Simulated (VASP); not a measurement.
# CsCl in VASP: further runs

CsCl is run at these levels: PBEsol; tasks: electric field gradients.

All numbers are computed with VASP 6.6.1; they aren't measurements. Logs are shortened: lines on timing, memory, paths and dates and some standing lists are left out, and cuts for length are marked.

## (1) The cell of the first run

It takes space group Pm-3m (No. 221, cubic). The conventional cell has a = 4.150 Å, b = 4.150 Å, c = 4.150 Å, α = 90.00°, β = 90.00°, γ = 90.00°. Cs (site symmetry m-3m) has 8 Cl at 3.59 Å and 6 Cs at 4.15 Å within 4.7 Å. Within 4.7 Å of Cl (site symmetry m-3m) lie 8 Cs at 3.59 Å and 6 Cl at 4.15 Å.

## (2) Electric field gradients, PBEsol (volume scaled by 1.02)

Input file INCAR:

```
PREC = Accurate
ENCUT = 400
EDIFF = 1E-8
ISMEAR = -1
SIGMA = 0.03
LREAL = False
LASPH = True
NELM = 120
ALGO = Normal
ISIF = 2
LWAVE = False
LCHARG = False
GGA = PS
LEFG = True
NBANDS = 15
GGA_COMPAT = False
```

Input file KPOINTS:

```
regular mesh
0
Gamma
  6 6 6
```

Input file POSCAR:

```
CsCl
1.0
    4.1503054315      0.0000000000      0.0000000000
    0.0000000000      4.1503054315      0.0000000000
    0.0000000000      0.0000000000      4.1503054315
Cs Cl
1 1
Direct
    0.0000000000      0.0000000000      0.0000000000
    0.5000000000      0.5000000000      0.5000000000
```

Potentials or basis: VASP PAW PBE potentials, release 64 (Cs_sv, Cl).

The run is started by

```
$ cat potpaw_PBE.64/Cs_sv/POTCAR potpaw_PBE.64/Cl/POTCAR > POTCAR
$ mpirun -np 1 vasp_std > vasp.out
```

OUTCAR:

```text
PREC = Accurate
   ENCUT = 400
   EDIFF = 1E-8
   ISMEAR = -1
   LREAL = False
   LASPH = True
   NELM = 120
   ISIF = 2
   GGA = PS

 ion  position               nearest neighbor table
   1  0.000  0.000  0.000-
   2  0.500  0.500  0.500-

  LATTYP: Found a simple cubic cell.
 ALAT       =     4.1503054315

  Lattice vectors:

 A1 = (   4.1503054315,   0.0000000000,   0.0000000000)
 A2 = (   0.0000000000,   4.1503054315,   0.0000000000)
 A3 = (   0.0000000000,   0.0000000000,   4.1503054315)

Analysis of symmetry for initial positions (statically):
=====================================================================
 Subroutine PRICEL returns:
 Original cell was already a primitive cell.

 Routine SETGRP: Setting up the symmetry group for a
 simple cubic supercell.

 Subroutine GETGRP returns: Found 48 space group operations
 (whereof 48 operations were pure point group operations)
 out of a pool of 48 trial point group operations.

The static configuration has the point symmetry O_h .

Analysis of symmetry for dynamics (positions and initial velocities):
=====================================================================
 Subroutine PRICEL returns:
 Original cell was already a primitive cell.

 Routine SETGRP: Setting up the symmetry group for a
 simple cubic supercell.

 Subroutine GETGRP returns: Found 48 space group operations
 (whereof 48 operations were pure point group operations)
 out of a pool of 48 trial point group operations.

The dynamic configuration has the point symmetry O_h .

 Subroutine INISYM returns: Found 48 space group operations
 (whereof 48 operations are pure point group operations),
 and found     1 'primitive' translations

----------------------------------------------------------------------------------------

                                     Primitive cell

  volume of cell :      71.4892

  direct lattice vectors                    reciprocal lattice vectors
     4.150305431  0.000000000  0.000000000     0.240946122  0.000000000  0.000000000
     0.000000000  4.150305431  0.000000000     0.000000000  0.240946122  0.000000000
     0.000000000  0.000000000  4.150305431     0.000000000  0.000000000  0.240946122

  length of vectors
     4.150305431  4.150305431  4.150305431     0.240946122  0.240946122  0.240946122

  position of ions in fractional coordinates (direct lattice)
     0.000000000  0.000000000  0.000000000
     0.500000000  0.500000000  0.500000000

  ion indices of the primitive-cell ions
   primitive index   ion index
                 1           1
                 2           2

----------------------------------------------------------------------------------------

 KPOINTS: regular mesh

Automatic generation of k-mesh.
 Grid dimensions read from file:
 generate k-points for:    6    6    6

 Generating k-lattice:

  Cartesian coordinates                     Fractional coordinates (reciprocal lattice)
     0.040157687  0.000000000  0.000000000     0.166666667  0.000000000  0.000000000
     0.000000000  0.040157687  0.000000000     0.000000000  0.166666667  0.000000000
     0.000000000  0.000000000  0.040157687     0.000000000  0.000000000  0.166666667

  Length of vectors
     0.040157687  0.040157687  0.040157687

  Shift w.r.t. Gamma in fractional coordinates (k-lattice)
     0.000000000  0.000000000  0.000000000

 Subroutine IBZKPT returns following result:
 ===========================================

 Found     20 irreducible k-points:

 Following reciprocal coordinates:
            Coordinates               Weight
  0.000000  0.000000  0.000000      1.000000
  0.166667  0.000000  0.000000      6.000000
  0.333333  0.000000  0.000000      6.000000
  0.500000  0.000000  0.000000      3.000000
  0.166667  0.166667  0.000000     12.000000
  0.333333  0.166667  0.000000     24.000000
[... 12 lines left out ...]
  0.500000  0.500000  0.333333      6.000000
  0.500000  0.500000  0.500000      1.000000
   k-points           NKPTS =     20   k-points in BZ     NKDIM =     20   number of bands    NBANDS=     15
   number of dos      NEDOS =    301   number of ions     NIONS =      2
   total plane-waves  NPLWV =  21952
   dimension x,y,z NGX =    28 NGY =   28 NGZ =   28
   dimension x,y,z NGXF=    56 NGYF=   56 NGZF=   56
   ions per type =               1   1
   NGX,Y,Z   is equivalent  to a cutoff of  11.22, 11.22, 11.22 a.u.
   NGXF,Y,Z  is equivalent  to a cutoff of  22.43, 22.43, 22.43 a.u.
 SYSTEM =  unknown system
   PREC   = accura    normal or accurate (medium, high low for compatibility)
   ISTART =      0    job   : 0-new  1-cont  2-samecut
   ICHARG =      2    charge: 1-file 2-atom 10-const
   ISPIN  =      1    spin polarized calculation?
   LNONCOLLINEAR =      F non collinear calculations
   LSORBIT =      F    spin-orbit coupling
   LASPH  =      T    aspherical Exc in radial PAW
   ENCUT  =  400.0 eV  29.40 Ry    5.42 a.u.   6.77  6.77  6.77*2*pi/ulx,y,z
   NELM   =    120;   NELMIN=  2; NELMDL= -5     # of ELM steps
   EDIFF  = 0.1E-07   stopping-criterion for ELM
   LREAL  =      F    real-space projection
   EDIFFG = 0.1E-06   stopping-criterion for IOM
   NSW    =      0    number of steps for IOM
   IBRION =     -1    ionic relax: 0-MD 1-quasi-New 2-CG
   NFREE  =      0    steps in history (QN), initial steepest desc. (CG)
   ISIF   =      2    stress and relaxation
   ISYM   =      2    0-nonsym 1-usesym 2-fastsym
   POTIM  = 0.5000    time-step for ionic-motion
   TEBEG  =    0.0;   TEEND  =   0.0 temperature during run
   PSTRESS=    0.0 pullay stress
   NELECT =      16.0000    total number of electrons
   NUPDOWN=      -1.0000    fix difference up-down
   EMIN   =  10.00;   EMAX   =-10.00  energy-range for DOS
   EFERMI =   0.00;   METHOD = LEGACY
   ISMEAR =    -1;   SIGMA  =   0.03  broadening in eV -4-tet -1-fermi 0-gaus
   EFERMI_NEDOS =   21; number of points for ismear=-14 and -15
   IALGO  =     38    algorithm
   IMIX   =      4    mixing-type and parameters
     AMIX     =   0.40;   BMIX     =  1.00
     AMIX_MAG =   1.60;   BMIX_MAG =  1.00
  volume/ion in A,a.u.               =      35.74       241.22
  Fermi-wavevector in a.u.,A,eV,Ry     =   0.993958  1.878309 13.441914  0.987953
  Thomas-Fermi vector in A             =   2.125876
   LORBIT       =      0    0 simple, 1 ext, 2 COOP (PROOUT), +10 PAW based schemes
   GGA     = PS    functional components
   LHFCALC =     F    Hartree Fock is set to
   AEXX    =    0.0000 exact exchange contribution
   IVDW    =     0    specifies the selected vdW correction
   LEPSILON=     F    determine dielectric tensor
   LRPA    =     F    only Hartree local field effects (RPA)
 non-spin polarized calculation
  energy-cutoff  :      400.00
  volume of cell :       71.49
 maximum number of plane-waves:      1328
 NGX is ok and might be reduce to    28
   NGX = 13   NGY = 13   NGZ = 13

 number of electron      16.0000001 magnetization

 Free energy of the ion-electron system (eV)
  ---------------------------------------------------
  ext. energy  EPLUGINS =         0.00000000
  ---------------------------------------------------
  free energy    TOTEN  =        -6.83523380 eV

  energy without entropy =       -6.83523380  energy(sigma->0) =       -6.83523380

 E-fermi :   0.1809     XC(G=0):  -8.3812

 val. band max:       -0.5135404168   @ k =   0.0000   0.0000   0.0000
 cond. band min:       4.4486733626   @ k =   0.0000   0.0000   0.0000
 fundamental gap:      4.9622137794
 Fermi energy:         0.1809012372

 k-point     1 :       0.0000    0.0000    0.0000
  band No.  band energies     occupation
      1     -19.9092      2.00000
      2     -12.6420      2.00000
      3      -6.3925      2.00000
      4      -6.3925      2.00000
      5      -6.3925      2.00000
      6      -0.5135      2.00000
      7      -0.5135      2.00000
      8      -0.5135      2.00000
      9       4.4487      0.00000
     10       4.7710      0.00000
     11       4.7710      0.00000
     12       9.4153      0.00000
     13       9.4153      0.00000
     14       9.4153      0.00000
     15      12.5467      0.00000
[... 325 lines left out ...]
 k-point    20 :       0.5000    0.5000    0.5000
  band No.  band energies     occupation
      1     -19.7050      2.00000
      2     -12.4770      2.00000
      3      -6.9116      2.00000
      4      -6.9116      2.00000
      5      -6.9116      2.00000
      6      -1.5964      2.00000
      7      -1.5964      2.00000
      8      -1.5964      2.00000
      9       7.8138      0.00000
     10       7.8138      0.00000
     11       7.8138      0.00000
     12       9.7387      0.00000
     13       9.7387      0.00000
     14       9.7387      0.00000
     15      11.8404      0.00000

------------------------ aborting loop because EDIFF is reached ----------------------------------------

  FORCE on cell =-STRESS in cart. coord.  units (eV):
  Direction    XX          YY          ZZ          XY          YZ          ZX
  --------------------------------------------------------------------------------------
  -------------------------------------------------------------------------------------
  Total       -0.4068292     -0.4068292     -0.4068292     -0.0000000     -0.0000000     -0.0000000
  in kB       -9.1176413     -9.1176413     -9.1176413     -0.0000000     -0.0000000     -0.0000000
  external PRESSURE =      -9.1176413 kB  Pullay stress =       0.0000000 kB

 VOLUME and BASIS-vectors are now :
 -----------------------------------------------------------------------------
  energy-cutoff  :      400.00
  volume of cell :       71.49
      direct lattice vectors                 reciprocal lattice vectors
     4.150305431  0.000000000  0.000000000     0.240946122  0.000000000  0.000000000
     0.000000000  4.150305431  0.000000000     0.000000000  0.240946122  0.000000000
     0.000000000  0.000000000  4.150305431     0.000000000  0.000000000  0.240946122

 POSITION                                       TOTAL-FORCE (eV/Angst)
 -----------------------------------------------------------------------------------
      0.00000      0.00000      0.00000         0.000000      0.000000      0.000000
      2.07515      2.07515      2.07515         0.000000      0.000000      0.000000
 -----------------------------------------------------------------------------------
    total drift:                                0.000000      0.000000      0.000000

  FREE ENERGIE OF THE ION-ELECTRON SYSTEM (eV)
  ---------------------------------------------------
  free  energy   TOTEN  =        -6.8352338043 eV

  energy  without entropy=       -6.8352338043  energy(sigma->0) =       -6.83523380

 Electric field gradients (V/A^2)
---------------------------------------------------------------------
 ion       V_xx      V_yy      V_zz      V_xy      V_xz      V_yz
---------------------------------------------------------------------
   1       0.000     0.000     0.000     0.000    -0.000     0.000
   2      -0.000    -0.000    -0.000    -0.000    -0.000    -0.000
---------------------------------------------------------------------

 Electric field gradients after diagonalization (V/A^2)
 (convention: |V_zz| > |V_xx| > |V_yy|)
----------------------------------------------------------------------
 ion       V_xx      V_yy      V_zz     asymmetry (V_yy - V_xx)/ V_zz
----------------------------------------------------------------------
   1       0.000     0.000     0.000      -0.176
   2      -0.000    -0.000    -0.000      -0.628
----------------------------------------------------------------------

           NMR quadrupolar parameters

 Cq : quadrupolar parameter    Cq=e*Q*V_zz/h
 eta: asymmetry parameters     (V_yy - V_xx)/ V_zz
 Q  : nuclear electric quadrupole moment in mb (millibarn)
----------------------------------------------------------------------
 ion       Cq(MHz)       eta       Q (mb)
----------------------------------------------------------------------
   1       0.000      -0.176       1.000
   2      -0.000      -0.628       1.000
----------------------------------------------------------------------
```

It took 26 s on 1 thread of AMD EPYC 7R13, shared host; peak memory 0.13 GiB.

Results:

```yaml
Free_energy: -6.8352 eV
Pressure: -0.9 GPa
Band_gap_on_the_k_mesh: 4.96 eV, direct
```

Caveat: without QUAD_EFG the Cq values of the log hold for a quadrupole moment of 1 mb, not for the nuclei; the PAW data sets were made with another functional, which shifts forces and pressure a little; spin-orbit coupling is left out, which moves the levels of the heavy elements.

## (3) Electric field gradients, PBEsol (volume scaled by 1.06)

Input file INCAR:

```
SYSTEM = CsCl
PREC = Accurate ; ENCUT = 400
EDIFF = 1E-8 ; ISMEAR = -1
SIGMA = 0.03 ; LREAL = .FALSE.
LASPH = .TRUE. ; NELM = 120
ALGO = Normal ; ISIF = 2
LWAVE = .FALSE. ; LCHARG = .FALSE.
GGA = PS ; LEFG = .TRUE.
NBANDS = 15 ; GGA_COMPAT = .FALSE.
```

Input file KPOINTS:

```
Automatic mesh
0
G
  6 6 6
  0 0 0
```

Input file POSCAR:

```
CsCl
1.0
    4.2038636668      0.0000000000      0.0000000000
    0.0000000000      4.2038636668      0.0000000000
    0.0000000000      0.0000000000      4.2038636668
Cs Cl
1 1
Direct
    0.0000000000      0.0000000000      0.0000000000
    0.5000000000      0.5000000000      0.5000000000
```

Potentials or basis: VASP PAW PBE potentials, release 64 (Cs_sv, Cl).

The run is started by

```
$ cat potpaw_PBE.64/Cs_sv/POTCAR potpaw_PBE.64/Cl/POTCAR > POTCAR
$ mpirun -np 1 vasp_std > vasp.out
```

OUTCAR:

```text
SYSTEM = CsCl
   PREC = Accurate
   ENCUT = 400
   EDIFF = 1E-8
   ISMEAR = -1
   LREAL = .FALSE.
   LASPH = .TRUE.
   NELM = 120
   ISIF = 2
   GGA = PS

 ion  position               nearest neighbor table
   1  0.000  0.000  0.000-
   2  0.500  0.500  0.500-

  LATTYP: Found a simple cubic cell.
 ALAT       =     4.2038636668

  Lattice vectors:

 A1 = (   4.2038636668,   0.0000000000,   0.0000000000)
 A2 = (   0.0000000000,   4.2038636668,   0.0000000000)
 A3 = (   0.0000000000,   0.0000000000,   4.2038636668)

Analysis of symmetry for initial positions (statically):
=====================================================================
 Subroutine PRICEL returns:
 Original cell was already a primitive cell.

 Routine SETGRP: Setting up the symmetry group for a
 simple cubic supercell.

 Subroutine GETGRP returns: Found 48 space group operations
[... 539 lines left out ...]
  energy-cutoff  :      400.00
  volume of cell :       74.29
      direct lattice vectors                 reciprocal lattice vectors
     4.203863667  0.000000000  0.000000000     0.237876411  0.000000000  0.000000000
     0.000000000  4.203863667  0.000000000     0.000000000  0.237876411  0.000000000
     0.000000000  0.000000000  4.203863667     0.000000000  0.000000000  0.237876411

 POSITION                                       TOTAL-FORCE (eV/Angst)
 -----------------------------------------------------------------------------------
      0.00000      0.00000      0.00000         0.000000      0.000000      0.000000
      2.10193      2.10193      2.10193         0.000000      0.000000      0.000000
 -----------------------------------------------------------------------------------
    total drift:                                0.000000      0.000000      0.000000

  FREE ENERGIE OF THE ION-ELECTRON SYSTEM (eV)
  ---------------------------------------------------
  free  energy   TOTEN  =        -6.8156092287 eV

  energy  without entropy=       -6.8156092286  energy(sigma->0) =       -6.81560923

 Electric field gradients (V/A^2)
---------------------------------------------------------------------
 ion       V_xx      V_yy      V_zz      V_xy      V_xz      V_yz
---------------------------------------------------------------------
   1       0.000     0.000     0.000    -0.000    -0.000     0.000
   2      -0.000    -0.000     0.000     0.000    -0.000     0.000
---------------------------------------------------------------------

 Electric field gradients after diagonalization (V/A^2)
 (convention: |V_zz| > |V_xx| > |V_yy|)
----------------------------------------------------------------------
 ion       V_xx      V_yy      V_zz     asymmetry (V_yy - V_xx)/ V_zz
----------------------------------------------------------------------
   1       0.000     0.000     0.000      -0.032
   2      -0.000    -0.000     0.000       0.737
----------------------------------------------------------------------

           NMR quadrupolar parameters

 Cq : quadrupolar parameter    Cq=e*Q*V_zz/h
 eta: asymmetry parameters     (V_yy - V_xx)/ V_zz
 Q  : nuclear electric quadrupole moment in mb (millibarn)
----------------------------------------------------------------------
 ion       Cq(MHz)       eta       Q (mb)
----------------------------------------------------------------------
   1       0.000      -0.032       1.000
   2       0.000       0.737       1.000
----------------------------------------------------------------------
```

It took 27 s on 1 thread of AMD EPYC 7R13, shared host; peak memory 0.13 GiB.

Results:

| Quantity | Value |
| --- | --- |
| Free energy | -6.8156 eV |
| Pressure | -1.4 GPa |
| Band gap on the k mesh | 4.80 eV, direct |

Caveat: without QUAD_EFG the Cq values of the log hold for a quadrupole moment of 1 mb, not for the nuclei; the PAW data sets were made with another functional, which shifts forces and pressure a little; spin-orbit coupling is left out, which moves the levels of the heavy elements.

(Part 1 of 2 ends here.)
